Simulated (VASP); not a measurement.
# CoSi (P2_13) in VASP: notebook, part 2 of 2

VASP 6.6.1.

## (3) Single point, LDA, collinear spin, ferromagnetic start

Contents of INCAR:

```
ALGO     = Normal         # electronic algorithm
EDIFF    = 1E-6           # SCF threshold, eV
ENCUT    = 600            # plane-wave cutoff, eV
GGA      = CA             # functional
GGA_COMPAT= False        
ISIF     = 2              # what is computed and relaxed
ISMEAR   = -1             # smearing method
ISPIN    = 2              # spin polarisation
LASPH    = True           # aspherical terms in the spheres
LCHARG   = True           # write CHGCAR
LELF     = True           # ELF
LMAXMIX  = 4              # l up to which the mixer works
LORBIT   = 11             # projections on sites
LREAL    = False          # projectors in reciprocal space
LVHAR    = True         
LWAVE    = False          # write WAVECAR
MAGMOM   = 3 3 3 3 0 0 0 0 # initial moments
NBANDS   = 40             # bands
NELM     = 200            # most SCF steps
PREC     = Accurate       # precision mode
SIGMA    = 0.05           # smearing width, eV
```

Contents of KPOINTS:

```
k-points
0
Gamma
  5 5 5
```

Contents of POSCAR:

```
CoSi
1.0
    4.4380000000      0.0000000000      0.0000000000
    0.0000000000      4.4380000000      0.0000000000
    0.0000000000      0.0000000000      4.4380000000
Co Si
4 4
Direct
    0.1400000000      0.1400000000      0.1400000000
    0.3600000000      0.8600000000      0.6400000000
    0.6400000000      0.3600000000      0.8600000000
    0.8600000000      0.6400000000      0.3600000000
    0.8430000000      0.8430000000      0.8430000000
    0.6570000000      0.1570000000      0.3430000000
    0.3430000000      0.6570000000      0.1570000000
    0.1570000000      0.3430000000      0.6570000000
```

Potentials or basis: VASP PAW LDA potentials, release 64 (Co, Si).

The run is started by

```sh
> cat potpaw_LDA.64/Co/POTCAR potpaw_LDA.64/Si/POTCAR > POTCAR
> mpirun -np 1 vasp_std > vasp.out
```

OUTCAR:

```text
EDIFF = 1E-6
   ENCUT = 600
   GGA = CA
   ISIF = 2
   ISMEAR = -1
   ISPIN = 2
   LASPH = True
   LORBIT = 11
   LREAL = False
   NELM = 200
   PREC = Accurate

 ion  position               nearest neighbor table
   1  0.140  0.140  0.140-   5 2.28   6 2.33   7 2.33   8 2.33   7 2.47   8 2.47   6 2.47   2 2.72
                             4 2.72   2 2.72   4 2.72   3 2.72   3 2.72
   2  0.360  0.860  0.640-   6 2.28   5 2.33   7 2.33   8 2.33   7 2.47   8 2.47   5 2.47   1 2.72
                             3 2.72   1 2.72   3 2.72   4 2.72   4 2.72
   3  0.640  0.360  0.860-   7 2.28   6 2.33   5 2.33   8 2.33   8 2.47   6 2.47   5 2.47   4 2.72
                             2 2.72   2 2.72   4 2.72   1 2.72   1 2.72
   4  0.860  0.640  0.360-   8 2.28   6 2.33   7 2.33   5 2.33   6 2.47   5 2.47   7 2.47   3 2.72
                             1 2.72   1 2.72   3 2.72   2 2.72   2 2.72
   5  0.843  0.843  0.843-   1 2.28   2 2.33   3 2.33   4 2.33   3 2.47   4 2.47   2 2.47   6 2.75
                             7 2.75   8 2.75   6 2.75   8 2.75   7 2.75
   6  0.657  0.157  0.343-   2 2.28   1 2.33   3 2.33   4 2.33   3 2.47   4 2.47   1 2.47   8 2.75
                             5 2.75   5 2.75   7 2.75   7 2.75   8 2.75
   7  0.343  0.657  0.157-   3 2.28   2 2.33   1 2.33   4 2.33   4 2.47   2 2.47   1 2.47   8 2.75
                             5 2.75   8 2.75   6 2.75   6 2.75   5 2.75
   8  0.157  0.343  0.657-   4 2.28   2 2.33   3 2.33   1 2.33   2 2.47   1 2.47   3 2.47   7 2.75
                             5 2.75   7 2.75   5 2.75   6 2.75   6 2.75

  LATTYP: Found a simple cubic cell.
 ALAT       =     4.4380000000

  Lattice vectors:

 A1 = (   4.4380000000,   0.0000000000,   0.0000000000)
 A2 = (   0.0000000000,   4.4380000000,   0.0000000000)
 A3 = (   0.0000000000,   0.0000000000,   4.4380000000)

Analysis of symmetry for initial positions (statically):
=====================================================================
 Subroutine PRICEL returns:
 Original cell was already a primitive cell.
[... 645 lines left out ...]
 Fermi energy:        11.9300834361

 spin component 2

 k-point     1 :       0.0000    0.0000    0.0000
  band No.  band energies     occupation
      1      -1.6620      1.00000
      2       3.7965      1.00000
      3       3.7965      1.00000
      4       3.7965      1.00000
      5       6.4924      1.00000
      6       6.4924      1.00000
[... 440 lines left out ...]
     37      18.3040      0.00000
     38      18.8811      0.00000
 [bands above 38 left out]

------------------------ aborting loop because EDIFF is reached ----------------------------------------

  FORCE on cell =-STRESS in cart. coord.  units (eV):
  Direction    XX          YY          ZZ          XY          YZ          ZX
  --------------------------------------------------------------------------------------
  -------------------------------------------------------------------------------------
  Total       -6.7760992     -6.7760992     -6.7760992     -0.0000000      0.0000000     -0.0000000
  in kB     -124.2019590   -124.2019590   -124.2019590     -0.0000000      0.0000000     -0.0000000
  external PRESSURE =    -124.2019590 kB  Pullay stress =       0.0000000 kB

 VOLUME and BASIS-vectors are now :
 -----------------------------------------------------------------------------
  energy-cutoff  :      600.00
  volume of cell :       87.41
      direct lattice vectors                 reciprocal lattice vectors
     4.438000000  0.000000000  0.000000000     0.225326724  0.000000000  0.000000000
     0.000000000  4.438000000  0.000000000     0.000000000  0.225326724  0.000000000
     0.000000000  0.000000000  4.438000000     0.000000000  0.000000000  0.225326724

 POSITION                                       TOTAL-FORCE (eV/Angst)
 -----------------------------------------------------------------------------------
      0.62132      0.62132      0.62132         0.094034      0.094034      0.094034
      1.59768      3.81668      2.84032        -0.094034     -0.094034      0.094034
      2.84032      1.59768      3.81668         0.094034     -0.094034     -0.094034
      3.81668      2.84032      1.59768        -0.094034      0.094034     -0.094034
      3.74123      3.74123      3.74123        -0.069886     -0.069886     -0.069886
      2.91577      0.69677      1.52223         0.069886      0.069886     -0.069886
      1.52223      2.91577      0.69677        -0.069886      0.069886      0.069886
      0.69677      1.52223      2.91577         0.069886     -0.069886      0.069886
 -----------------------------------------------------------------------------------
    total drift:                               -0.000000     -0.000000      0.000000

  FREE ENERGIE OF THE ION-ELECTRON SYSTEM (eV)
  ---------------------------------------------------
  free  energy   TOTEN  =       -62.4281518793 eV

  energy  without entropy=      -62.4111667530  energy(sigma->0) =      -62.41965932

 total charge

# of ion       s       p       d       tot
------------------------------------------
    1        0.436   0.613   7.588   8.638
    2        0.436   0.613   7.588   8.638
    3        0.436   0.613   7.588   8.638
    4        0.436   0.613   7.588   8.638
    5        0.734   0.886   0.000   1.620
    6        0.734   0.886   0.000   1.620
    7        0.734   0.886   0.000   1.620
    8        0.734   0.886   0.000   1.620
--------------------------------------------------
tot          4.681   5.997  30.352  41.030

 magnetization (x)

# of ion       s       p       d       tot
------------------------------------------
    1        0.000   0.000  -0.000  -0.000
    2        0.000   0.000  -0.000  -0.000
    3        0.000   0.000  -0.000  -0.000
    4        0.000   0.000  -0.000  -0.000
    5        0.000   0.000   0.000   0.000
    6        0.000   0.000   0.000   0.000
    7        0.000   0.000   0.000   0.000
    8        0.000   0.000   0.000   0.000
--------------------------------------------------
tot          0.000   0.000  -0.000  -0.000
```

OSZICAR:

```text
N       E                     dE             d eps       ncg     rms          rms(c)
DAV:   1     0.375075000262E+03    0.37508E+03   -0.23651E+04  1760   0.167E+03
DAV:   2    -0.325591678841E+02   -0.40763E+03   -0.38306E+03  1768   0.358E+02
DAV:   3    -0.641432901706E+02   -0.31584E+02   -0.29415E+02  2016   0.119E+02
DAV:   4    -0.652124312281E+02   -0.10691E+01   -0.10627E+01  2144   0.202E+01
DAV:   5    -0.652519855198E+02   -0.39554E-01   -0.39543E-01  2304   0.357E+00    0.339E+01
DAV:   6    -0.751718819203E+02   -0.99199E+01   -0.79355E+01  2168   0.127E+02    0.309E+01
DAV:   7    -0.622868797752E+02    0.12885E+02   -0.42093E+01  2040   0.957E+01    0.816E+00
DAV:   8    -0.625203983953E+02   -0.23352E+00   -0.34373E+00  2168   0.961E+00    0.326E+00
DAV:   9    -0.624356652376E+02    0.84733E-01   -0.22196E-01  2400   0.576E+00    0.163E+00
DAV:  10    -0.624326947754E+02    0.29705E-02   -0.18999E-02  2392   0.992E-01    0.651E-01
DAV:  11    -0.624283512489E+02    0.43435E-02   -0.21510E-03  2256   0.323E-01    0.295E-01
DAV:  12    -0.624281669966E+02    0.18425E-03   -0.71994E-04  2368   0.244E-01    0.152E-01
DAV:  13    -0.624281505953E+02    0.16401E-04   -0.66723E-05  2624   0.654E-02    0.733E-02
DAV:  14    -0.624281521433E+02   -0.15480E-05   -0.11217E-05  2120   0.350E-02    0.258E-02
DAV:  15    -0.624281518793E+02    0.26402E-06   -0.12787E-06  1264   0.816E-03
   1 F= -.62428152E+02 E0= -.62419659E+02  d E =-.169851E-01  mag=    -0.0004
```

stdout:

```text
POSCAR found type information on POSCAR CoSi
 POSCAR found :  2 types and       8 ions
 scaLAPACK will be used
 LDA part: xc-table for (Slater(with rela. corr.)+CA(PZ))
 , standard interpolation
 POSCAR, INCAR and KPOINTS ok, starting setup
 FFT: planning ... GRIDC
 FFT: planning ... GRID_SOFT
 FFT: planning ... GRID
 WAVECAR not read
 entering main loop
```

Run time: 2.5 min. Hardware: 1 thread of Intel Xeon 8259CL, shared host; peak memory 0.22 GiB.

What came out:

* Free energy: -62.4282 eV
* Pressure: -12.4 GPa
* Largest force: 0.163 eV/Å
* Band gap on the k mesh: zero (filled and empty bands touch)
* Net moment: 0.00 μB per cell
* Valence electrons inside the program's atomic spheres: Co 8.64; Si 1.62

Forces in eV/Å, atoms in the order of the input:
```
Co   0.094  0.094  0.094
Co  -0.094 -0.094  0.094
Co   0.094 -0.094 -0.094
Co  -0.094  0.094 -0.094
Si  -0.070 -0.070 -0.070
Si   0.070  0.070 -0.070
Si  -0.070  0.070  0.070
Si   0.070 -0.070  0.070
```

Caveat: the cell stands under tension; the moments typed at the start vanished in this run.
